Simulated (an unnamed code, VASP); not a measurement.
# Zn in VASP and in the unnamed code

```xyz
2
Lattice="1.3178 -2.2825 0.0000 1.3178 2.2825 0.0000 0.0000 0.0000 5.0925" Properties=species:S:1:pos:R:3 pbc="T T T"
Zn    1.3178   -0.7608    1.2731
Zn    1.3178    0.7608    3.8194
```

Alike in both runs: task single point; functional PBE; k mesh 16 × 16 × 7; occupations fermi-dirac, width 0.08 eV; no spin polarisation.

|  | VASP | unnamed code |
| --- | --- | --- |
| version | VASP 6.6.1 | unnamed code |
| potentials or method | VASP PAW PBE potentials, release 64 (Zn), cutoff 520 eV | all-electron LAPW, scalar-relativistic |

|  | VASP | unnamed code | unnamed code less VASP |
| --- | --- | --- | --- |
| pressure (GPa) | 0.4 | 0.1 | -0.34 |
| traceless stress, the component that is largest in VASP (GPa) | -1.37 | -1.20 | +0.170 |

The unnamed code ran all-electron here, and VASP with PAW potentials.

How long it took:

- unnamed code: 22 s of wall time on 1 thread of an Arm Neoverse V2, started by `dft run input.yaml --threads 1 --pin off --max-ram 3584MiB --backend cpu --events-out ev --progress --plain --runs-dir out`.

Each time is that of a single run on a shared host, so it is rough. A run may also have computed things that aren't shown. The unnamed code was a development build.
